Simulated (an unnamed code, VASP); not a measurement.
Two plane-wave programs on Cs3H

```xyz
8
Lattice="6.7567 0.0000 0.0000 0.0000 6.7567 0.0000 0.0000 0.0000 6.7567" Properties=species:S:1:pos:R:3 pbc="T T T"
Cs    1.6892    0.0000    3.3784
Cs    3.3784    5.0675    0.0000
Cs    5.0675    0.0000    3.3784
Cs    3.3784    1.6892    0.0000
Cs    0.0000    3.3784    5.0675
Cs    0.0000    3.3784    1.6892
H     0.0000    0.0000    0.0000
H     3.3784    3.3784    3.3784
```

Change from the starting cell: species swapped into the Ta3Sn type (Pm-3n, No. 223).

Alike in both runs: task single point; functional PBE; k mesh 4 × 4 × 4; occupations gaussian, width 0.1 eV; no spin polarisation.

|  | VASP | unnamed code |
| --- | --- | --- |
| version | VASP 6.6.1 | unnamed code |
| potentials or method | VASP PAW PBE potentials, release 64 (Cs_sv, H) | scalar-relativistic, plane waves, PAW |
| plane-wave cutoff (eV) | 520 | 420 |
| valence electrons in the cell | 56 | 56 |

The unnamed code gave:

```
gap on the k mesh at the Fermi level (eV) : none
pressure (GPa)                            : 4.2
```

**Question.** Estimate VASP's values.

**Answer.** gap on the k mesh at the Fermi level (eV): none; pressure (GPa): 4.3.

A gap of «none» marks a metal or a gap that the smearing closes.

Neither program's run includes spin-orbit coupling.

Run times:

- unnamed code: 5.5 s of wall time on 1 thread of an Intel Xeon Platinum 8488C (Sapphire Rapids), started by `dft run input.yaml --threads 1 --pin off --max-ram 2048MiB --backend cpu --events-out ev --progress --plain --runs-dir out`.

Each time is that of a single run on a shared host, so it is rough. A time includes anything else that the run computed. The unnamed code was a development build.
